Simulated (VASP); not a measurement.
**Re: single point with BLYP**

The system is Re.

```xyz
2
Lattice="-1.8133 1.4893 1.3292 1.4893 -1.8133 1.3292 3.3480 3.3480 -1.9225" Properties=species:S:1:pos:R:3 pbc="T T T"
Re    1.6726    4.6995   -0.5933
Re    0.5486    2.4755    0.3679
```

```json
{"Program": "VASP 6.6.1", "Task": "single point", "Functional": "BLYP", "Potentials or basis": "VASP PAW PBE potentials, release 64 (Re_sv_GW)", "Cutoff": "560 eV", "k mesh": "16 × 16 × 8", "Occupations": "fermi-dirac, width 0.1 eV", "Spin": "no spin polarisation"}
```

```yaml
Pressure: 55.6 GPa
Band_gap_on_the_k_mesh: zero (bands 15 and 16 overlap by 3.62 eV)
```

Stress tensor (GPa, compression positive):
```
55.80  0.08  0.11
 0.08 55.80  0.11
 0.11  0.11 55.31
```

Levels at points of the mesh, in eV from the Fermi level:
```tsv
k point	band 13	band 14	band 15	band 16	band 17	band 18
(0.00, 0.00, 0.00)	-1.79	-0.92	-0.91	0.06	0.07	1.21
(0.50, 0.00, 0.00)	0.33	0.33	1.31	1.31	4.66	4.66
(0.50, 0.50, 0.00)	-1.52	-1.42	-0.62	4.30	4.82	4.92
(0.00, 0.00, 0.50)	-2.00	-2.00	-1.99	-1.99	2.74	2.74
(0.50, 0.00, 0.50)	-1.52	-1.43	-0.62	4.30	4.82	4.91
(0.50, 0.50, 0.50)	0.32	0.32	1.31	1.31	4.66	4.66
```

Wall time 3.5 min on 1 thread of AMD EPYC 9R45 (Zen 5), on a shared host, peak memory 0.39 GiB.

Caveat: the cell stands under pressure; the PAW data sets were made with another functional, which shifts forces and pressure a little; spin-orbit coupling is left out, which moves the levels of the heavy elements.
